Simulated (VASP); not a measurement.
Write the native input for VASP 6.6.1 that does the following.

| Quantity | Value |
| --- | --- |
| Task | single point |
| Functional | PBEsol |
| Potentials or basis | VASP PAW PBE potentials, release 64 (Ta_pv, Si) |
| Cutoff | 520 eV |
| k mesh | 12 × 12 × 6 |
| Occupations | gaussian, width 0.15 eV |
| Spin | no spin polarisation |
| Dipole correction | no |
| Further INCAR settings | ALGO = Fast; EDIFF = 1e-07; NBANDS = 38 |

The structure of TaSi2 lies in POSCAR:

```
TaSi2
1.0
    4.5804316905     -0.1767645175     -0.1379612110
   -2.4432984078      4.1479664584     -0.0241831872
   -0.1899749225     -0.1481343604      6.6033449641
Ta Si
3 6
Direct
    0.5040761137     -0.0086756284      0.4988565790
    0.5096734191      0.5099333227      0.8293329120
   -0.0394844314      0.4920879456      0.1934613484
    0.1670626354      0.3300045919      0.4952855461
    0.8392729363      0.1798965848      0.8220551748
    0.6847902124      0.8295669397      0.1610517552
    0.8478048432      0.6777841458      0.5035829797
    0.1639413069      0.8392840600      0.8284864903
    0.3228629644      0.1501180379      0.1678872144
```

This cell differs from its parent crystal: atoms moved at random and the cell strained at random.

One way to write it, as run:

INCAR

```
PREC = Accurate
ENCUT = 520
EDIFF = 1E-7
ISMEAR = 0
SIGMA = 0.15
LREAL = F
LASPH = T
NELM = 60
ALGO = Fast
ISIF = 2
LWAVE = F
LCHARG = F
GGA = PS
NBANDS = 38
KPAR = 4
```

KPOINTS

```
regular mesh
0
Gamma
  12 12 6
```

Potentials or basis: VASP PAW PBE potentials, release 64 (Ta_pv, Si).

Launch:

```bash
$ cat potpaw_PBE.64/Ta_pv/POTCAR potpaw_PBE.64/Si/POTCAR > POTCAR
$ mpirun -np 4 vasp_std > vasp.out
```

It gave:

The pressure is 16.2 GPa and the largest force is 4.757 eV/Å. The band gap on the k mesh is zero (an odd number of electrons rules out a gap without spin polarisation).

Caveat: the cell differs from its parent crystal (atoms moved at random and the cell strained at random); the stress differs along the axes, from 11 to 26 GPa; the PAW data sets were made with another functional, which shifts forces and pressure a little; spin-orbit coupling is left out, which moves the levels of the heavy elements; an odd number of electrons without spin polarisation forces a metal; a magnetic or distorted state may lie lower.

It took 19 min on 4 MPI ranks on Oxide Virtual Turin-like Processor (shared host), peak memory 1.4 GiB a rank.
